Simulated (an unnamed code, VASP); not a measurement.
One calculation of Na2PS, two programs

```xyz
4
Lattice="3.1713 0.0000 0.0000 -1.5857 2.7464 0.0000 0.0000 0.0000 10.4487" Properties=species:S:1:pos:R:3 pbc="T T T"
Na    0.0000    0.0000    7.7849
Na    0.0000    0.0000    2.6637
P     0.0000    0.0000    0.0000
S     0.0000    0.0000    5.2243
```

Alike in both runs: functional PBE; k mesh 18 × 18 × 6; occupations gaussian, width 0.1 eV; no spin polarisation.

The unnamed code relaxed the structure, and its values are those at the end. VASP's run is a single point on that final structure, the one shown.

|  | VASP | unnamed code |
| --- | --- | --- |
| version | VASP 6.6.1 | unnamed code |
| potentials or method | VASP PAW PBE potentials, release 64 (Na_pv, P, S) | scalar-relativistic, plane waves, PAW |
| plane-wave cutoff (eV) | 520 | 420 |
| valence electrons in the cell | 25 | 29 |

The unnamed code gave:

- gap on the k mesh at the Fermi level (eV): none
- pressure (GPa): 0.0

Q: What did VASP give for the same quantities?

A: gap on the k mesh at the Fermi level (eV): none; pressure (GPa): 0.1.

A gap of «none» marks a metal or a gap that the smearing closes. The functional is the same, so the differences come from potentials, cutoffs and numerics. VASP's potentials hold 25 valence electrons a cell and the unnamed code's 29, so a difference there can come from the potentials and not from the codes.

Time and hardware:

|  | unnamed code | VASP |
| --- | --- | --- |
| wall time | 53 s | not given |
| run on | 1 thread | 1 core |
| processor | Arm Neoverse V1 | virtual AMD Turin |
| launch command | `dft run input.yaml --threads 1 --pin off --max-ram 2048MiB --backend cpu --events-out ev --progress --plain --runs-dir out` | `mpirun -np 1 vasp_std > vasp.out` |

Each run was timed once on a shared host, so it is rough. The unnamed code's time covers its whole relaxation, of 4 steps. The unnamed code was a development build. These times show the scale of the cost.
